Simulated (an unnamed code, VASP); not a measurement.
**BP: VASP beside the unnamed code**

```
B P
1.0
     0.00000    2.26827    2.26827
     2.26827    0.00000    2.26827
     2.26827    2.26827    0.00000
B P
1 1
Direct
  0.00000 0.00000 0.00000
  0.25000 0.25000 0.25000
```

Alike in both runs: functional r2SCAN; k mesh 10 × 10 × 10; occupations gaussian, width 0.02 eV; no spin polarisation.

The unnamed code relaxed the structure, and its values are those at the end. VASP's run is a single point on that final structure, the one shown.

|  | VASP | unnamed code |
| --- | --- | --- |
| version | VASP 6.6.1 | unnamed code |
| potentials or method | VASP PAW PBE potentials, release 64 (B, P) | scalar-relativistic, plane waves, PAW |
| plane-wave cutoff (eV) | 550 | 500 |
| valence electrons in the cell | 8 | 8 |

|  | VASP | unnamed code | unnamed code less VASP |
| --- | --- | --- | --- |
| gap on the k mesh at the Fermi level (eV) | 1.45 | 1.41 | -0.031 |
| least direct gap on the mesh (eV) | 3.64 | 3.60 | -0.041 |
| pressure (GPa) | -0.5 | 0.0 | +0.51 |

VASP's potentials were made for PBE, not for r2SCAN.

How long it took:

|  | VASP | unnamed code |
| --- | --- | --- |
| wall time | not given | 7.2 s |
| run on | 1 core | 1 thread |
| processor | Intel Xeon 8259CL | Intel Xeon at 2.3 GHz |
| launch command | `mpirun -np 1 vasp_std > vasp.out` | `dft run input.yaml --threads 1 --pin off --max-ram 3072MiB --backend cpu --events-out ev --progress --plain --runs-dir out` |

Each time is that of a single run on a host shared with other jobs, which can slow it. The unnamed code's time covers its whole relaxation, of 4 steps. The unnamed code was a development build. These times show the scale of the cost.
